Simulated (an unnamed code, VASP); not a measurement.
**ZrN: VASP beside the unnamed code**

The input INCAR:

```
SYSTEM = ZrN
PREC = Accurate ; ENCUT = 520
EDIFF = 1E-8 ; ISMEAR = -1
SIGMA = 0.01 ; LREAL = .False.
LASPH = .True. ; NELM = 120
ALGO = Normal ; ISIF = 2
LWAVE = .False. ; LCHARG = .False.
GGA = PS ; LEFG = .True.
NBANDS = 16 ; GGA_COMPAT = .False.
```

File KPOINTS:

```
regular mesh
0
Gamma
  9 9 9
  0 0 0
```

File POSCAR:

```
ZrN
1.0
    0.0000000000      2.2842300000      2.3527569000
    2.2842300000      0.0000000000      2.3527569000
    2.2842300000      2.2842300000      0.0000000000
Zr N
1 1
Direct
    0.0000000000      0.0000000000      0.0000000000
    0.5000000000      0.5000000000      0.5000000000
```

Input for the unnamed code:

```yaml
crystal:
  lattice:
    - [0.0, 2.28423, 2.3527569]
    - [2.28423, 0.0, 2.3527569]
    - [2.28423, 2.28423, 0.0]
  atoms:
    - { symbol: Zr, position: [0.0, 0.0, 0.0] }
    - { symbol: "N", position: [0.5, 0.5, 0.5] }
kpoints:
  mp_grid: { grid: [9, 9, 9] }
scf:
  occupations: { method: fermi_dirac, width: 0.01 }
hamiltonian:
  xc: pbesol
  pseudopotentials: { kind: all_electron, datasets: crystal }
output:
  forces: true
  stress: true
  eigenvalues: true
  efg: { contact_densities: true }
```

Change from the starting cell: zz strain of +3 %, crystal datasets.

Alike in both runs: task electric field gradients; functional PBEsol; k mesh 9 × 9 × 9; occupations fermi-dirac, width 0.01 eV; no spin polarisation.

|  | VASP | unnamed code |
| --- | --- | --- |
| version | VASP 6.6.1 | unnamed code |
| potentials or method | VASP PAW PBE potentials, release 64 (Zr_sv, N), cutoff 520 eV | all-electron PAW with datasets made for the crystal, scalar-relativistic |

|  | VASP | unnamed code | unnamed code less VASP |
| --- | --- | --- | --- |
| pressure (GPa) | -9.2 | -9.5 | -0.30 |
| traceless stress, the component that is largest in VASP (GPa) | -6.95 | -6.87 | +0.081 |
| size of Vzz on the site where it differs most (V/Å²) | 50.8 | 51.3 | +0.48 |

VASP's potentials were made for PBE, not for PBEsol. The unnamed code ran all-electron here, and VASP with PAW potentials.

Cost of the runs:

|  | VASP | unnamed code |
| --- | --- | --- |
| wall time | not given | 7.2 s |
| run on | 1 core | 1 thread |
| processor | Intel Xeon 6975P-C (Granite Rapids) | Arm Neoverse V1 |
| launch command | `mpirun -np 1 vasp_std > vasp.out` | `dft run input.yaml --threads 1 --pin off --max-ram 3072MiB --backend cpu --events-out ev --progress --plain --runs-dir out` |

Each run was timed once on a shared host, so it is rough. A run may also have computed things that aren't shown. The unnamed code was a development build.
